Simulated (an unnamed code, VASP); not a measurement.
## IrO: VASP beside the unnamed code

The input INCAR:

```
SYSTEM = IrO
ALGO = Normal ; EDIFF = 1E-7
ENCUT = 520 ; GGA = PE
ISIF = 2 ; ISMEAR = 0
ISPIN = 2 ; LASPH = .TRUE.
LCHARG = .FALSE. ; LMAXMIX = 4
LORBIT = 11 ; LREAL = .FALSE.
LWAVE = .FALSE. ; MAGMOM = 2.5 2.5 0 0
NBANDS = 27 ; NELM = 150
PREC = Accurate ; SIGMA = 0.1
```

KPOINTS

```
k-points
0
G
  18 18 8
  0 0 0
```

Contents of POSCAR:

```
IrO
1.0
    3.4249978737      0.0000000000      0.0000000000
   -1.7124989368      2.9661351665      0.0000000000
    0.0000000000      0.0000000000      5.6733910387
Ir O
2 2
Direct
    0.0000000000      0.0000000000      0.0000000000
    0.0000000000      0.0000000000      0.5000000000
    0.3333333333      0.6666666667      0.2500000000
    0.6666666667      0.3333333333      0.7500000000
```

Input for the unnamed code:

```yaml
crystal:
  lattice:
    - [3.4249978731, 0.0, 0.0]
    - [-1.7124989366, 2.966135166, 0.0]
    - [0.0, 0.0, 5.6733910416]
  atoms:
    - { symbol: Ir, position: [0.0, 0.0, 0.0], spin: 2.5 }
    - { symbol: Ir, position: [0.0, 0.0, 0.5], spin: 2.5 }
    - { symbol: O, position: [0.3333333333, 0.6666666667, 0.25] }
    - { symbol: O, position: [0.6666666667, 0.3333333333, 0.75] }
basis:
  ecutwfc: 420
kpoints:
  mp_grid: { grid: [18, 18, 8] }
hamiltonian:
  xc: pbe
scf:
  occupations: { method: gaussian, width: 0.1 }
output:
  forces: true
  stress: true
  eigenvalues: true
  populations: true
magnetization:
  spin_polarized: true
```

Alike in both runs: task single point; functional PBE; k mesh 18 × 18 × 8; occupations gaussian, width 0.1 eV; collinear spin.

|  | VASP | unnamed code |
| --- | --- | --- |
| version | VASP 6.6.1 | unnamed code |
| potentials or method | VASP PAW PBE potentials, release 64 (Ir, O) | scalar-relativistic, plane waves, PAW |
| plane-wave cutoff (eV) | 520 | 420 |
| valence electrons in the cell | 30 | 46 |

|  | VASP | unnamed code | unnamed code less VASP |
| --- | --- | --- | --- |
| gap on the k mesh at the Fermi level (eV) | none | none | - |
| pressure (GPa) | -25.8 | -25.8 | -0.02 |
| traceless stress, the component that is largest in VASP (GPa) | -6.87 | -7.04 | -0.167 |
| net moment per atom (μB) | 0.00 | 0.00 | 0.000 |

A gap of «none» marks a metal or a gap that the smearing closes. VASP's potentials hold 30 valence electrons a cell and the unnamed code's 46, so a difference there can come from the potentials and not from the codes. The unnamed code's warnings: seeded moment not kept.

Spin-orbit coupling is off throughout.

Run times:

- unnamed code: 70 s of wall time on 1 thread of an Intel Xeon at 2.5 GHz (Skylake/Cascade Lake), started by `dft run input.yaml --threads 1 --pin off --max-ram 2560MiB --backend cpu --events-out ev --progress --plain --runs-dir out`.

Each run was timed once on a host shared with other jobs, which can slow it. A run may also have computed things that aren't shown. The unnamed code was a development build.
